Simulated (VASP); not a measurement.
## B4Pb: single point with PBE

Crystal: B4Pb.

```
CELL_PARAMETERS angstrom
3.46586 0.00000 0.00000
-0.39421 6.43551 0.00000
-0.05588 -0.27390 7.02036
ATOMIC_POSITIONS crystal
B 0.49402 0.92593 0.39292
B 0.50092 0.42620 0.39318
B 0.49587 0.67647 0.39346
B 0.50068 0.17669 0.39352
B 0.49987 0.81018 0.60599
B 0.50509 0.31031 0.60598
B 0.50079 0.56045 0.60690
B 0.50504 0.06053 0.60691
Pb 0.32654 0.76974 0.00219
Pb 0.67116 0.28350 0.99893
```

| Item | Value |
| --- | --- |
| Program | VASP 6.6.1 |
| Task | single point |
| Functional | PBE |
| Potentials or basis | VASP PAW PBE potentials, release 64 (B, Pb_d) |
| Cutoff | 500 eV |
| k mesh | 6 × 4 × 4 |
| Occupations | gaussian, width 0.1 eV |
| Spin | no spin polarisation |

| Property | Result |
| --- | --- |
| Pressure | 0.0 GPa |
| Largest force | 0.024 eV/Å |
| Band gap on the k mesh | zero (bands 26 and 27 overlap by 2.79 eV) |

Forces in eV/Å, atoms in the order of the input:
```
B    0.007  0.002 -0.010
B    0.001 -0.009 -0.016
B   -0.005 -0.001 -0.012
B    0.001  0.000 -0.022
B   -0.007  0.003  0.016
B    0.009  0.005  0.022
B    0.000  0.003  0.014
B   -0.007 -0.005  0.011
Pb   0.013  0.006 -0.002
Pb  -0.012 -0.003 -0.002
```

Stress tensor (GPa, compression positive):
```
-0.11 -0.07  0.00
-0.07  0.03  0.01
 0.00  0.01  0.09
```

Levels at points of the mesh, in eV from the Fermi level:
```csv
k point,band 23,band 24,band 25,band 26,band 27,band 28,band 29,band 30
"(0.00, 0.00, 0.00)",-3.07,0.03,0.07,0.16,0.68,1.00,1.91,2.75
"(0.50, 0.00, 0.00)",-2.46,-2.40,-2.27,-1.85,-1.18,-0.47,1.03,1.62
"(0.00, 0.50, 0.00)",-2.37,-2.29,0.08,0.33,1.45,1.60,3.01,3.05
"(0.50, 0.50, 0.00)",-2.94,-2.87,-1.06,-1.02,-0.39,-0.30,1.44,1.79
"(0.00, 0.00, 0.50)",-2.42,-1.91,-0.98,0.07,0.14,2.09,2.87,4.19
"(0.50, 0.00, 0.50)",-2.44,-2.36,-2.07,-1.51,-1.29,-0.37,0.21,0.23
"(0.00, 0.50, 0.50)",-2.42,-2.40,0.47,0.70,2.44,2.49,2.85,2.94
"(0.50, 0.50, 0.50)",-3.55,-3.52,-2.54,-2.49,0.92,0.93,1.82,1.86
```

Run time: 4.8 min on 1 thread of Intel Xeon 8481C, on a shared host, peak memory 0.39 GiB.

Caveat: spin-orbit coupling is left out, which moves the levels of the heavy elements.
